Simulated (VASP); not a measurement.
A run of VASP 6.6.1:

INCAR

```
ALGO = Normal
EDIFF = 1E-6
ENCUT = 600
GGA = PE
GGA_COMPAT = F
ISIF = 2
ISMEAR = 0
LASPH = T
LCHARG = T
LELF = T
LREAL = F
LVHAR = T
LWAVE = F
NBANDS = 41
NELM = 120
PREC = Accurate
SIGMA = 0.2
```

Contents of KPOINTS:

```
k-points
0
Gamma
  3 3 5
```

POSCAR

```
Si3C4
1.0
    8.1579488939      0.0000000000      0.0000000000
   -4.0789744469      7.0649909849      0.0000000000
    0.0000000000      0.0000000000      3.1363896513
Si C
6 8
Direct
    0.2110390613      0.4018259003      0.2500000000
    0.1907868390      0.7889609387      0.2500000000
    0.5981740997      0.8092131610      0.2500000000
    0.4018259003      0.1907868390      0.7500000000
    0.7889609387      0.5981740997      0.7500000000
    0.8092131610      0.2110390613      0.7500000000
    0.3333333333      0.6666666667      0.2500000000
    0.2850396837      0.3365798905      0.7500000000
    0.0515402068      0.7149603163      0.7500000000
    0.6634201095      0.9484597932      0.7500000000
    0.6666666667      0.3333333333      0.7500000000
    0.7149603163      0.6634201095      0.2500000000
    0.9484597932      0.2850396837      0.2500000000
    0.3365798905      0.0515402068      0.2500000000
```

Potentials or basis: VASP PAW PBE potentials, release 64 (Si, C).

The run is started by

```console
$ cat potpaw_PBE.64/Si/POTCAR potpaw_PBE.64/C/POTCAR > POTCAR
$ mpirun -np 1 vasp_std > vasp.out
```

Hardware: 1 thread of Intel Xeon 8481C, on a shared host.

Q: Estimate the wall time of this run.

A: Run time: 2.5 min on 1 thread of Intel Xeon 8481C (shared host), peak memory 0.36 GiB. Counts: scf iterations 15, k points 9.
